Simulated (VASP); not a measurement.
Si3N2, 10 atoms in the cell. The structure is cubic, space group Fd-3m (No. 227). The conventional cell has a = 7.864 Å, b = 7.864 Å, c = 7.864 Å, α = 90.00°, β = 90.00°, γ = 90.00°. Si (site symmetry -43m) has 4 N at 1.70 Å within 2.3 Å. Within 3.7 Å of Si (site symmetry -3m) lie 12 Si at 2.78 to 3.26 Å and 6 N at 2.78 Å. N (site symmetry -3m) has 2 Si at 1.70 Å within 2.3 Å. The cell was generated, and may not be a known phase.

| Quantity | Value |
| --- | --- |
| Program | VASP 6.6.1 |
| Task | single point |
| Functional | PBE |
| Potentials or basis | VASP PAW PBE potentials, release 64 (Si, N) |
| Cutoff | 600 eV |
| k mesh | 3 × 3 × 3 |
| Occupations | gaussian, width 0.2 eV |
| Spin | no spin polarisation |
| Dipole correction | no |
| Further INCAR settings | ALGO = Normal; EDIFF = 1e-06; NBANDS = 33 |

Potentials or basis: VASP PAW PBE potentials, release 64 (Si, N).

Run with:

```bash
$ cat potpaw_PBE.64/Si/POTCAR potpaw_PBE.64/N/POTCAR > POTCAR
$ mpirun -np 1 vasp_std > vasp.out
```

Hardware: 1 thread of Intel(R) Xeon(R) Processor (Emerald Rapids), with other jobs on the host.

Question: Estimate the wall time of this run.

Answer: Wall time 38 s on 1 thread of Intel(R) Xeon(R) Processor (Emerald Rapids), with other jobs on the host, peak memory 0.3 GiB. Counts: scf iterations 14, k points 4.
